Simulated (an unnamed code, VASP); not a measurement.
**One calculation of Sr, two programs**

```
CELL_PARAMETERS angstrom
4.32776 0.00000 0.00000
-2.16388 3.74795 0.00000
0.00000 0.00000 7.09160
ATOMIC_POSITIONS crystal
Sr 0.33333 0.66667 0.25000
Sr 0.66667 0.33333 0.75000
```

Alike in both runs: task single point; functional PBE; k mesh 10 × 10 × 5; occupations fermi-dirac, width 0.1 eV; no spin polarisation.

|  | VASP | unnamed code |
| --- | --- | --- |
| version | VASP 6.6.1 | unnamed code |
| potentials or method | VASP PAW PBE potentials, release 64 (Sr_sv) | plane waves (420 eV) with PAW, scalar-relativistic |
| plane-wave cutoff (eV) | 520 | 420 |
| valence electrons in the cell | 20 | 20 |

```tsv
	VASP	unnamed code	unnamed code less VASP
pressure (GPa)	-0.4	-0.4	-0.01
```

The functional is the same, so the differences come from potentials, cutoffs and numerics.

Time and hardware:

- unnamed code: 5.7 s of wall time on 1 thread of an Intel Xeon Platinum 8259CL (Skylake/Cascade Lake), started by `dft run input.yaml --threads 1 --pin off --max-ram 3584MiB --backend cpu --events-out ev --progress --plain --runs-dir out`.

Each time is that of a single run on a host shared with other jobs, which can slow it. A time includes anything else that the run computed. The unnamed code was a development build. These times show the scale of the cost.
